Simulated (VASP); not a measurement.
Input of a VASP 6.6.1 run:

File INCAR:

```
SYSTEM = WS2
PREC     = Accurate       ! precision mode
ENCUT    = 600            ! plane-wave cutoff, eV
EDIFF    = 1E-6           ! SCF threshold, eV
ISMEAR   = 0              ! smearing method
SIGMA    = 0.02           ! smearing width, eV
LREAL    = .False.        ! projectors in reciprocal space
LASPH    = .True.         ! aspherical terms in the spheres
NELM     = 100            ! most SCF steps
ALGO     = Normal         ! electronic algorithm
ISIF     = 3              ! what is computed and relaxed
LWAVE    = .False.        ! write WAVECAR
LCHARG   = .False.        ! write CHGCAR
GGA      = PE             ! functional
IVDW     = 12             ! dispersion correction
IBRION   = 2              ! ionic algorithm
NSW      = 90             ! ionic steps
EDIFFG   = -0.02          ! ionic threshold
```

The input KPOINTS:

```
Automatic mesh
0
Gamma
  12 12 2
  0 0 0
```

File POSCAR:

```
WS2
1.0
    3.1835163552      0.0000000000      0.0000000000
   -1.5917581776      2.7570060369      0.0000000000
    0.0000000000      0.0000000000     16.9505778900
W S
1 2
Direct
    0.3333333300      0.6666666700      0.0000000000
    0.6666666700      0.3333333300      0.9079994900
    0.6666666700      0.3333333300      0.0920005100
```

Potentials or basis: VASP PAW PBE potentials, release 64 (W_sv, S).

The run is started by

```bash
$ cat potpaw_PBE.64/W_sv/POTCAR potpaw_PBE.64/S/POTCAR > POTCAR
$ mpirun -np 1 vasp_std > vasp.out
```

(1) Predict the relaxed cell.

(2) Estimate the space group after relaxing (to 0.1 Å).

(3) Estimate the band gap on the k mesh.

(4) What does it give for the dispersion energy per atom?

Results:

(1) a = 3.160 Å, b = 3.160 Å, c = 17.061 Å, α = 90.00°, β = 90.00°, γ = 120.00°.

(2) P-6m2 (No. 187).

(3) 1.92 eV.

(4) -0.311 eV.

Caveat: there is no dipole correction, which matters where the two faces differ; the relaxation moved the vacuum too, so the length across it says nothing of the material; spin-orbit coupling is left out, which moves the levels of the heavy elements.

Cost: the PBE+D3(BJ) cell relaxation behind this (3 atoms in its input) took 4.7 min on one MPI rank of Intel Xeon Platinum 8488C (Sapphire Rapids). The host was shared with other jobs, which can slow a run.
